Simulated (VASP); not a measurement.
# MgO in VASP: notebook

The runs below take MgO through single point, with PBE.

Program: VASP 6.6.1. These are calculated values, not measurements. Logs are shortened: lines on timing, memory, paths and dates and some standing lists are left out, and cuts for length are marked.

### Step 1. The cell of the first run

The cell holds a slab with vacuum, 2 atoms: a = 3.221 Å, b = 3.221 Å, c = 28.000 Å, α = 90.00°, β = 90.00°, γ = 120.00°.

### Step 2. Single point, PBE

INCAR reads:

```
ALGO = Normal
DIPOL = 0.5 0.5 0.500
EDIFF = 1E-6
ENCUT = 520
GGA = PE
GGA_COMPAT = False
IDIPOL = 3
ISIF = 2
ISMEAR = 0
LASPH = True
LCHARG = False
LDIPOL = True
LREAL = False
LWAVE = False
NBANDS = 11
NELM = 120
NELMDL = -8
PREC = Accurate
SIGMA = 0.02
```

KPOINTS reads:

```
k-points
0
Gamma
  9 9 1
```

POSCAR reads:

```
MgO
1.0
    3.2210000000      0.0000000000      0.0000000000
   -1.6105000000      2.7894678256      0.0000000000
    0.0000000000      0.0000000000     28.0000000000
Mg O
1 1
Direct
    0.3333333333      0.6666666667      0.5178571429
    0.6666666667      0.3333333333      0.4821428571
```

Potentials or basis: VASP PAW PBE potentials, release 64 (Mg, O).

Launch:

```
$ cat potpaw_PBE.64/Mg/POTCAR potpaw_PBE.64/O/POTCAR > POTCAR
$ mpirun -np 1 vasp_std > vasp.out
```

OUTCAR:

```text
EDIFF = 1E-6
   ENCUT = 520
   GGA = PE
   ISIF = 2
   ISMEAR = 0
   LASPH = True
   LREAL = False
   NELM = 120
   NELMDL = -8
   PREC = Accurate

 ion  position               nearest neighbor table
   1  0.333  0.667  0.518-   2 2.11   2 2.11   2 2.11
   2  0.667  0.333  0.482-   1 2.11   1 2.11   1 2.11

  LATTYP: Found a hexagonal cell.
 ALAT       =     3.2210000000
 C/A-ratio  =     8.6929524992

  Lattice vectors:

 A1 = (   3.2210000000,   0.0000000000,   0.0000000000)
 A2 = (  -1.6105000000,   2.7894678256,   0.0000000000)
 A3 = (   0.0000000000,   0.0000000000,  28.0000000000)

Analysis of symmetry for initial positions (statically):
=====================================================================
 Subroutine PRICEL returns:
 Original cell was already a primitive cell.

 Routine SETGRP: Setting up the symmetry group for a
 hexagonal supercell.

 Subroutine GETGRP returns: Found  6 space group operations
 (whereof  6 operations were pure point group operations)
 out of a pool of 24 trial point group operations.

The static configuration has the point symmetry C_3v.

Analysis of symmetry for dynamics (positions and initial velocities):
=====================================================================
 Subroutine PRICEL returns:
 Original cell was already a primitive cell.

 Routine SETGRP: Setting up the symmetry group for a
 hexagonal supercell.

 Subroutine GETGRP returns: Found  6 space group operations
 (whereof  6 operations were pure point group operations)
 out of a pool of 24 trial point group operations.

The dynamic configuration has the point symmetry C_3v.

 Subroutine INISYM returns: Found  6 space group operations
 (whereof  6 operations are pure point group operations),
 and found     1 'primitive' translations

----------------------------------------------------------------------------------------

                                     Primitive cell

  volume of cell :     251.5765

  direct lattice vectors                    reciprocal lattice vectors
     3.221000000  0.000000000  0.000000000     0.310462589  0.179245659  0.000000000
    -1.610500000  2.789467826  0.000000000     0.000000000  0.358491319  0.000000000
     0.000000000  0.000000000 28.000000000     0.000000000  0.000000000  0.035714286

  length of vectors
     3.221000000  3.221000000 28.000000000     0.358491319  0.358491319  0.035714286

  position of ions in fractional coordinates (direct lattice)
     0.333333333  0.666666667  0.517857143
     0.666666667  0.333333333  0.482142857

  ion indices of the primitive-cell ions
   primitive index   ion index
                 1           1
                 2           2

----------------------------------------------------------------------------------------

 KPOINTS: k-points

Automatic generation of k-mesh.
 Grid dimensions read from file:
 generate k-points for:    9    9    1

 Generating k-lattice:

  Cartesian coordinates                     Fractional coordinates (reciprocal lattice)
     0.034495843  0.019916184  0.000000000     0.111111111  0.000000000  0.000000000
     0.000000000  0.039832369  0.000000000     0.000000000  0.111111111  0.000000000
     0.000000000  0.000000000  0.035714286     0.000000000  0.000000000  1.000000000

  Length of vectors
     0.039832369  0.039832369  0.035714286

  Shift w.r.t. Gamma in fractional coordinates (k-lattice)
     0.000000000  0.000000000  0.000000000

 Subroutine IBZKPT returns following result:
 ===========================================

 Found     12 irreducible k-points:

 Following reciprocal coordinates:
            Coordinates               Weight
  0.000000  0.000000  0.000000      1.000000
  0.111111 -0.000000  0.000000      6.000000
  0.222222 -0.000000  0.000000      6.000000
  0.333333 -0.000000  0.000000      6.000000
  0.444444 -0.000000  0.000000      6.000000
  0.111111  0.111111  0.000000      6.000000
  0.222222  0.111111  0.000000     12.000000
  0.333333  0.111111  0.000000     12.000000
  0.444444  0.111111  0.000000      6.000000
  0.222222  0.222222  0.000000      6.000000
  0.333333  0.222222  0.000000     12.000000
  0.333333  0.333333  0.000000      2.000000
   k-points           NKPTS =     12   k-points in BZ     NKDIM =     12   number of bands    NBANDS=     11
   number of dos      NEDOS =    301   number of ions     NIONS =      2
   total plane-waves  NPLWV = 120960
   dimension x,y,z NGX =    24 NGY =   24 NGZ =  210
   dimension x,y,z NGXF=    48 NGYF=   48 NGZF=  420
   ions per type =               1   1
   NGX,Y,Z   is equivalent  to a cutoff of  12.39, 12.39, 12.47 a.u.
   NGXF,Y,Z  is equivalent  to a cutoff of  24.77, 24.77, 24.94 a.u.
 SYSTEM =  unknown system
   PREC   = accura    normal or accurate (medium, high low for compatibility)
   ISTART =      0    job   : 0-new  1-cont  2-samecut
   ICHARG =      2    charge: 1-file 2-atom 10-const
   ISPIN  =      1    spin polarized calculation?
   LNONCOLLINEAR =      F non collinear calculations
   LSORBIT =      F    spin-orbit coupling
   LASPH  =      T    aspherical Exc in radial PAW
   ENCUT  =  520.0 eV  38.22 Ry    6.18 a.u.   5.99  5.99 52.06*2*pi/ulx,y,z
   NELM   =    120;   NELMIN=  2; NELMDL= -8     # of ELM steps
   EDIFF  = 0.1E-05   stopping-criterion for ELM
   LREAL  =      F    real-space projection
[... 7 lines left out ...]
   TEBEG  =    0.0;   TEEND  =   0.0 temperature during run
   PSTRESS=    0.0 pullay stress
   NELECT =       8.0000    total number of electrons
   NUPDOWN=      -1.0000    fix difference up-down
   EMIN   =  10.00;   EMAX   =-10.00  energy-range for DOS
   EFERMI =   0.00;   METHOD = LEGACY
   ISMEAR =     0;   SIGMA  =   0.02  broadening in eV -4-tet -1-fermi 0-gaus
   EFERMI_NEDOS =   21; number of points for ismear=-14 and -15
   IALGO  =     38    algorithm
   IMIX   =      4    mixing-type and parameters
     AMIX     =   0.40;   BMIX     =  1.00
     AMIX_MAG =   1.60;   BMIX_MAG =  1.00
  volume/ion in A,a.u.               =     125.79       848.86
  Fermi-wavevector in a.u.,A,eV,Ry     =   0.518658  0.980122  3.660057  0.269007
  Thomas-Fermi vector in A             =   1.535658
   LORBIT       =      0    0 simple, 1 ext, 2 COOP (PROOUT), +10 PAW based schemes
   GGA     = PE    functional components
   LHFCALC =     F    Hartree Fock is set to
   AEXX    =    0.0000 exact exchange contribution
   IVDW    =     0    specifies the selected vdW correction
   LEPSILON=     F    determine dielectric tensor
   LRPA    =     F    only Hartree local field effects (RPA)
 non-spin polarized calculation
 Gauss-broadening in eV      SIGMA  =   0.02
  energy-cutoff  :      520.00
  volume of cell :      251.58
 maximum number of plane-waves:      6852
 NGX is ok and might be reduce to    24
   NGX = 11   NGY = 11   NGZ =105

 number of electron       8.0000004 magnetization

 dipolmoment           0.000000      0.000000     -0.300135 electrons x Angstroem

 Free energy of the ion-electron system (eV)
  ---------------------------------------------------
  ext. energy  EPLUGINS =         0.00000000
  ---------------------------------------------------
  free energy    TOTEN  =        -8.66141803 eV

  energy without entropy =       -8.66111386  energy(sigma->0) =       -8.66126595

 E-fermi :  -4.8494     XC(G=0):  -1.5658

 val. band max:       -4.8629401444   @ k =   0.0000   0.0000   0.0000
 cond. band min:      -4.8435364529   @ k =   0.0000   0.0000   0.0000
 fundamental gap:      0.0194036916
 Fermi energy:        -4.8494137453

 k-point     1 :       0.0000    0.0000    0.0000
  band No.  band energies     occupation
      1     -20.5415      2.00000
      2      -7.8879      2.00000
      3      -4.8629      1.66120
      4      -4.8629      1.66116
      5      -4.8435      0.67771
      6      -2.4546      0.00000
      7      -1.8009      0.00000
      8      -0.8154      0.00000
      9       0.4605      0.00000
     10       1.8165      0.00000
     11       3.0383      0.00000

 k-point     2 :       0.1111   -0.0000    0.0000
  band No.  band energies     occupation
      1     -20.4967      2.00000
      2      -7.7346      2.00000
      3      -5.2194      2.00000
      4      -4.9115      1.99999
      5      -4.6582      0.00000
      6      -2.2148      0.00000
      7      -1.5600      0.00000
      8      -0.5681      0.00000
      9       0.7221      0.00000
     10       2.1037      0.00000
     11       3.2906      0.00000

 k-point     3 :       0.2222   -0.0000    0.0000
  band No.  band energies     occupation
      1     -20.3810      2.00000
      2      -7.3376      2.00000
      3      -5.8298      2.00000
      4      -5.0311      2.00000
      5      -4.2804      0.00000
      6      -1.5157      0.00000
      7      -0.8508      0.00000
      8       0.1436      0.00000
      9       1.4463      0.00000
     10       2.8401      0.00000
     11       3.8950      0.00000
[... 99 lines left out ...]
 k-point    11 :       0.3333    0.2222    0.0000
  band No.  band energies     occupation
      1     -20.1145      2.00000
      2      -6.8499      2.00000
      3      -5.9509      2.00000
      4      -5.8260      2.00000
      5      -1.9870      0.00000
      6      -0.1922      0.00000
      7       1.6477      0.00000
      8       2.0482      0.00000
      9       2.6969      0.00000
     10       3.6472      0.00000
     11       4.0626      0.00000

 k-point    12 :       0.3333    0.3333    0.0000
  band No.  band energies     occupation
      1     -20.0904      2.00000
      2      -6.5111      2.00000
      3      -6.4023      2.00000
      4      -5.7909      2.00000
      5      -0.7522      0.00000
      6      -0.6256      0.00000
      7       0.3174      0.00000
      8       3.6235      0.00000
      9       3.8842      0.00000
     10       3.9217      0.00000
     11       4.4885      0.00000

------------------------ aborting loop because EDIFF is reached ----------------------------------------

 vacuum level on the upper side and lower side of the slab       (xc-potential included)        -2.980         2.954

  FORCE on cell =-STRESS in cart. coord.  units (eV):
  Direction    XX          YY          ZZ          XY          YZ          ZX
  --------------------------------------------------------------------------------------
  -------------------------------------------------------------------------------------
  Total       -0.7105542     -0.7105542     -4.4130733      0.0000000     -0.0000000      0.0000000
  in kB       -4.5251988     -4.5251988    -28.1048717      0.0000000     -0.0000000      0.0000000
  external PRESSURE =     -12.3850897 kB  Pullay stress =       0.0000000 kB

 VOLUME and BASIS-vectors are now :
 -----------------------------------------------------------------------------
  energy-cutoff  :      520.00
  volume of cell :      251.58
      direct lattice vectors                 reciprocal lattice vectors
     3.221000000  0.000000000  0.000000000     0.310462589  0.179245659  0.000000000
    -1.610500000  2.789467826  0.000000000     0.000000000  0.358491319  0.000000000
     0.000000000  0.000000000 28.000000000     0.000000000  0.000000000  0.035714286

 POSITION                                       TOTAL-FORCE (eV/Angst)
 -----------------------------------------------------------------------------------
     -0.00000      1.85965     14.50000        -0.000000     -0.000000     -4.426186
      1.61050      0.92982     13.50000         0.000000      0.000000      4.426186
 -----------------------------------------------------------------------------------
    total drift:                               -0.000000      0.000000     -0.000032

  FREE ENERGIE OF THE ION-ELECTRON SYSTEM (eV)
  ---------------------------------------------------
  free  energy   TOTEN  =        -8.6614180316 eV

  energy  without entropy=       -8.6611138619  energy(sigma->0) =       -8.66126595

 vacuum level on the upper side and lower side of the slab        -2.308         3.743
```

It took 62 s on 1 thread of Intel Xeon (Emerald Rapids), shared host; peak memory 0.34 GiB.

What came out:

```yaml
Free_energy: -8.6614 eV
Largest_force: 4.426 eV/Å
Band_gap_on_the_k_mesh: 0.02 eV
```

Forces in eV/Å, atoms in the order of the input:
```
Mg   0.000  0.000 -4.426
O    0.000  0.000  4.426
```

Caveat: semilocal functionals underestimate gaps, and a narrow one can read as zero.

### Step 3. Single point, PBE

This run uses another cell than the first one.

INCAR reads:

```
  PREC = Accurate
  ENCUT = 520
  EDIFF = 1E-6
  ISMEAR = 0
  SIGMA = 0.02
  LREAL = F
  LASPH = T
  NELM = 120
  ALGO = Normal
  ISIF = 2
  LWAVE = F
  LCHARG = F
  LDIPOL = T
  IDIPOL = 3
  DIPOL = 0.5 0.5 0.500
  GGA = PE
  NBANDS = 11
  GGA_COMPAT = F
  NELMDL = -8
```

KPOINTS reads:

```
Automatic mesh
0
Gamma
  9 9 1
```

POSCAR reads:

```
MgO
1.0
    3.1790000000      0.0000000000      0.0000000000
   -1.5895000000      2.7530947586      0.0000000000
    0.0000000000      0.0000000000     28.0000000000
Mg O
1 1
Direct
    0.3333333333      0.6666666667      0.5076607143
    0.6666666667      0.3333333333      0.4923392857
```

Potentials or basis: VASP PAW PBE potentials, release 64 (Mg, O).

Launch:

```
$ cat potpaw_PBE.64/Mg/POTCAR potpaw_PBE.64/O/POTCAR > POTCAR
$ mpirun -np 1 vasp_std > vasp.out
```

Wall time 62 s (1 thread of Intel Xeon 8481C, shared host); peak memory 0.35 GiB.

Results (log left out):

| Item | Value |
| --- | --- |
| Free energy | -10.4820 eV |
| Largest force | 1.829 eV/Å |
| Band gap on the k mesh | 2.18 eV |

Forces in eV/Å, atoms in the order of the input:
```
Mg   0.000  0.000 -1.829
O    0.000  0.000  1.829
```

Levels at points of the mesh, in eV from the valence-band top:
| k point | band 1 | band 2 | band 3 | band 4 | band 5 | band 6 | band 7 | band 8 | band 9 |
| --- | --- | --- | --- | --- | --- | --- | --- | --- | --- |
| (0.00, 0.00, 0.00) | -15.38 | -1.36 | 0.00 | 0.00 | 2.18 | 3.98 | 4.52 | 5.49 | 6.60 |

[end of part 1 of 3]
